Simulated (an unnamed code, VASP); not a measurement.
## Au in VASP and in the unnamed code

POSCAR

```
Au
1.0
    0.0000000000      1.9841350000      2.0455000000
    1.9841350000      0.0000000000      2.0455000000
    1.9841350000      1.9841350000      0.0000000000
Au
1
Direct
    0.0000000000      0.0000000000      0.0000000000
```

Contents of INCAR.step1:

```
SYSTEM = Au
PREC = Accurate
ENCUT = 520
ISMEAR = 1
SIGMA = 0.4
LREAL = .FALSE.
LASPH = .TRUE.
NELM = 60
NBANDS = 12
GGA = PE
ALGO = Normal
EDIFF = 1E-4
LWAVE = .TRUE.
LCHARG = .FALSE.
```

INCAR.step2

```
SYSTEM = Au
PREC = Accurate
ENCUT = 520
EDIFF = 1E-6
ISMEAR = 1
SIGMA = 0.4
LREAL = .FALSE.
LASPH = .TRUE.
NELM = 60
ALGO = Normal
ISIF = 2
LWAVE = .FALSE.
LCHARG = .FALSE.
METAGGA = R2SCAN
LMIXTAU = .TRUE.
NBANDS = 12
ISTART = 1
```

File KPOINTS:

```
Automatic mesh
0
G
  20 20 20
  0 0 0
```

Input for the unnamed code:

```yaml
crystal:
  lattice:
    - [0.0, 1.984135, 2.0455]
    - [1.984135, 0.0, 2.0455]
    - [1.984135, 1.984135, 0.0]
  atoms:
    - { symbol: Au, position: [0.0, 0.0, 0.0] }
basis:
  ecutwfc: 500
kpoints:
  mp_grid: { grid: [20, 20, 20] }
hamiltonian:
  xc: r2scan
scf:
  occupations: { method: cold, width: 0.4 }
output:
  forces: true
  stress: true
  eigenvalues: true
```

Change from the starting cell: strain -0.030 along x and y, +0.000 along z, atoms carried along.

Alike in both runs: task single point; functional r2SCAN; k mesh 20 × 20 × 20; no spin polarisation.

|  | VASP | unnamed code |
| --- | --- | --- |
| version | VASP 6.6.1 | unnamed code |
| potentials or method | VASP PAW PBE potentials, release 64 (Au) | scalar-relativistic, plane waves, PAW |
| plane-wave cutoff (eV) | 520 | 500 |
| occupations | methfessel-paxton of order 1, width 0.4 eV | cold, width 0.4 eV |
| valence electrons in the cell | 11 | 19 |

The unnamed code gave:

```
gap on the k mesh at the Fermi level (eV)                     : none
pressure (GPa)                                                : 16.9
traceless stress, the component that is largest in VASP (GPa) : -0.75
```

Question: What did VASP give for the same quantities?

Answer: gap on the k mesh at the Fermi level (eV): none; pressure (GPa): 17.4; traceless stress, the component that is largest in VASP (GPa): -0.91.

VASP's potentials were made for PBE, not for r2SCAN. A gap of «none» marks a metal or a gap that the smearing closes. VASP's potentials hold 11 valence electrons a cell and the unnamed code's 19, so a difference there can come from the potentials and not from the codes.

Spin-orbit coupling is off throughout.

Run times:

|  | VASP | unnamed code |
| --- | --- | --- |
| wall time | not given | 30 s |
| run on | 1 core | 1 thread |
| processor | Intel Xeon Platinum 8488C (Sapphire Rapids) | AMD EPYC (Zen 3) |
| launch command | `mpirun -np 1 vasp_std > vasp.out` | `dft run input.yaml --threads 1 --pin off --max-ram 2560MiB --backend cpu --events-out ev --progress --plain --runs-dir out` |

Each time is that of a single run on a host shared with other jobs, which can slow it. A time includes anything else that the run computed. The unnamed code was a development build. These times show the scale of the cost.
